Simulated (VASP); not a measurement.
A run of VASP 6.6.1:

INCAR

```
PREC = Accurate ; ENCUT = 520
EDIFF = 1E-6 ; ISMEAR = 0
SIGMA = 0.01 ; LREAL = F
LASPH = T ; NELM = 120
ALGO = Normal ; ISIF = 2
LWAVE = F ; LCHARG = F
GGA = PE ; NELECT = 178.0
NBANDS = 108 ; GGA_COMPAT = F
```

Contents of KPOINTS:

```
Automatic mesh
0
Gamma
  1 1 1
  0.25 0.25 0.25
```

POSCAR

```
Hf8AlO16
1.0
   -0.8929106187      5.2124939765      5.2775973300
    4.2687115496      0.0000000000      5.2725637241
    5.1616221682      5.2124939765     -0.0050336059
Hf O Al
8 16 1
Direct
    0.4588939691      0.2543882876      0.0067204439
    0.9168591090      0.7810265863      0.5322422260
    0.0074068757      0.7896257210      0.9201667049
    0.5169283050      0.2975552399      0.4291342375
    0.0480473723      0.2326588345      0.4947210784
    0.5606302873      0.7243878555      0.9952880984
    0.4902685008      0.7265464676      0.5516944932
    0.9950164224      0.2260412093      0.0450028206
    0.1311719879      0.8499038098      0.5974855407
    0.6766835576      0.3075585382      0.0908228899
    0.1120452660      0.4417256614      0.1479549592
    0.5982400486      0.9269076685      0.6361131036
    0.3555486858      0.6728757787      0.8888921554
    0.8668039508      0.1600171662      0.3864220846
    0.3868308838      0.0948498008      0.3672204485
    0.9031237734      0.5839852028      0.8616300326
    0.3028678477      0.0273109070      0.0530446497
    0.7971510196      0.5349375620      0.5542188284
    0.0407996557      0.1178442989      0.8034664386
    0.5808077741      0.6146682440      0.2991871342
    0.1759481199      0.4711270893      0.4888696298
    0.7010861711      0.9664584894      0.9529244078
    0.4504974564      0.3881714411      0.6967576540
    0.9894130924      0.8539095608      0.1970328828
    0.2261884381      0.6035770579      0.2056593766
```

Potentials or basis: VASP PAW PBE potentials, release 64 (Hf_pv, O, Al).

The run is started by

```sh
$ cat potpaw_PBE.64/Hf_pv/POTCAR potpaw_PBE.64/O/POTCAR potpaw_PBE.64/Al/POTCAR > POTCAR
$ mpirun -np 1 vasp_std > vasp.out
```

Hardware: 1 thread of Intel Xeon 8481C (shared host).

Problem. Estimate the wall time of this run.

Solution. Run time: 2.8 min on 1 thread of Intel Xeon 8481C (shared host), peak memory 0.4 GiB. Counts: scf iterations 16, k points 2.
